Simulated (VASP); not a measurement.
Set up this calculation in VASP 6.6.1, as the native input.

```yaml
Task: single point
Functional: PBEsol
Potentials_or_basis: VASP PAW PBE potentials, release 64 (Cd, Te)
Cutoff: 400 eV
k_mesh: 6 × 4 × 6
Occupations: fermi-dirac, width 0.05 eV
Spin: no spin polarisation
Dipole_correction: no
Further_INCAR_settings: ALGO = Normal; EDIFF = 1e-06; NBANDS = 26
```

The structure of CdTe lies in POSCAR:

```
CdTe
1.0
    3.2446380000     -3.2446380000      0.0000000000
    0.0000000000      0.0000000000      6.4892770000
   -3.2446380000     -3.2446380000      0.0000000000
Cd Te
2 2
Direct
    0.0000000000      0.0000000000      0.0000000000
    0.5000000000      0.5000000000      0.5000000000
    0.0000000000      0.2500000000      0.5000000000
    0.5000000000      0.7500000000      0.0000000000
```

One way to write it, as run:

INCAR

```
SYSTEM = CdTe
PREC     = Accurate       ! precision mode
ENCUT    = 400            ! plane-wave cutoff, eV
EDIFF    = 1E-6           ! SCF threshold, eV
ISMEAR   = -1             ! smearing method
SIGMA    = 0.05           ! smearing width, eV
LREAL    = .False.        ! projectors in reciprocal space
LASPH    = .True.         ! aspherical terms in the spheres
NELM     = 120            ! most SCF steps
ALGO     = Normal         ! electronic algorithm
ISIF     = 2              ! what is computed and relaxed
LWAVE    = .False.        ! write WAVECAR
LCHARG   = .True.         ! write CHGCAR
GGA      = PS             ! functional
LELF     = .True.         ! ELF
LVHAR    = .True.       
NBANDS   = 26             ! bands
GGA_COMPAT= .False.
```

KPOINTS

```
Automatic mesh
0
Gamma
  6 4 6
  0 0 0
```

Potentials or basis: VASP PAW PBE potentials, release 64 (Cd, Te).

The run is started by

```console
$ cat potpaw_PBE.64/Cd/POTCAR potpaw_PBE.64/Te/POTCAR > POTCAR
$ mpirun -np 1 vasp_std > vasp.out
```

It gave:

The pressure is -0.1 GPa and the band gap on the k mesh is 0.65 eV.

Caveat: semilocal functionals underestimate gaps, and a narrow one can read as zero; the PAW data sets were made with another functional, which shifts forces and pressure a little; spin-orbit coupling is left out, which moves the levels of the heavy elements.

Run time: 54 s on 1 thread of Intel(R) Xeon(R) Processor (Emerald Rapids), with other jobs on the host, peak memory 0.22 GiB.
